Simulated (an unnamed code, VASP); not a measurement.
One calculation of SnSe2, two programs

```
Sn Se
1.0
     3.87274    0.00000    0.00000
    -1.93637    3.35389    0.00000
     0.00000    0.00000    7.01957
Sn Se
1 2
Direct
  0.00000 0.00000 0.50000
  0.66667 0.33333 0.27283
  0.33333 0.66667 0.72717
```

Alike in both runs: functional PBE; k mesh 9 × 9 × 4; occupations gaussian, width 0.02 eV; no spin polarisation.

The unnamed code relaxed the structure, and its values are those at the end. VASP's run is a single point on that final structure, the one shown.

```csv
,VASP,unnamed code
version,VASP 6.6.1,unnamed code
potentials or method,"VASP PAW PBE potentials, release 64 (Sn_d, Se), cutoff 520 eV","scalar-relativistic, plane waves, PAW"
valence electrons in the cell,26,46
```

```csv
,VASP,unnamed code,unnamed code less VASP
gap on the k mesh at the Fermi level (eV),0.76,0.76,+0.002
least direct gap on the mesh (eV),1.11,1.12,+0.003
pressure (GPa),0.0,0.0,-0.05
rms of the force components (eV/Å),0.004,0.001,-0.0027
```

VASP's potentials hold 26 valence electrons a cell and the unnamed code's 46, so a difference there can come from the potentials and not from the codes.
